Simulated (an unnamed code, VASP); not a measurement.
# BaF2 in VASP and in the unnamed code

The input INCAR:

```
SYSTEM = BaF2
PREC = Accurate ; ENCUT = 1010
EDIFF = 1E-8 ; ISMEAR = -1
SIGMA = 0.05 ; LREAL = .FALSE.
LASPH = .TRUE. ; NELM = 120
ALGO = Normal ; ISIF = 2
LWAVE = .FALSE. ; LCHARG = .FALSE.
GGA = PE ; LEFG = .TRUE.
NBANDS = 19 ; GGA_COMPAT = .FALSE.
```

The input KPOINTS:

```
regular mesh
0
G
  11 11 11
  0 0 0
```

File POSCAR:

```
BaF2
1.0
    0.0000000000      3.1223474310      3.1223474310
    3.1223474310      0.0000000000      3.1223474310
    3.1223474310      3.1223474310      0.0000000000
Ba F
1 2
Direct
    0.0000000000      0.0000000000      0.0000000000
    0.2500000000      0.2500000000      0.2500000000
    0.7500000000      0.7500000000      0.7500000000
```

Input for the unnamed code:

```yaml
crystal:
  lattice:
    - [0.0, 3.122347431, 3.122347431]
    - [3.122347431, 0.0, 3.122347431]
    - [3.122347431, 3.122347431, 0.0]
  atoms:
    - { symbol: Ba, position: [0.0, 0.0, 0.0] }
    - { symbol: F, position: [0.25, 0.25, 0.25] }
    - { symbol: F, position: [0.75, 0.75, 0.75] }
kpoints:
  mp_grid: { grid: [11, 11, 11] }
  band_path:
    path:
      - [0.0, 0.0, 0.0]
      - [0.5, 0.0, 0.5]
      - [0.625, 0.25, 0.625]
      - [0.375, 0.375, 0.75]
      - [0.0, 0.0, 0.0]
      - [0.5, 0.5, 0.5]
      - [0.5, 0.25, 0.75]
      - [0.5, 0.0, 0.5]
    npoints: 8
scf:
  occupations: { method: fermi_dirac, width: 0.05 }
hamiltonian:
  xc: pbe
  pseudopotentials: { kind: paw }
output:
  forces: true
  stress: true
  eigenvalues: true
  efg: { contact_densities: true }
  populations: true
  bader: true
  dos: { projected: true, de: 0.2, e_range: [-14, 8] }
```

Alike in both runs: task electric field gradients; functional PBE; k mesh 11 × 11 × 11; occupations fermi-dirac, width 0.05 eV; no spin polarisation.

|  | VASP | unnamed code |
| --- | --- | --- |
| version | VASP 6.6.1 | unnamed code |
| potentials or method | VASP PAW PBE potentials, release 64 (Ba_sv, F_h) | PAW with the unnamed code's default frozen-core files, scalar-relativistic |
| plane-wave cutoff (eV) | 1010 | 420 |
| valence electrons in the cell | 24 | 24 |

VASP gave:

```
gap on the k mesh at the Fermi level (eV) : 6.68
```

Which values does the unnamed code return?

gap on the k mesh at the Fermi level (eV): 6.74.

Spin-orbit coupling is off throughout.
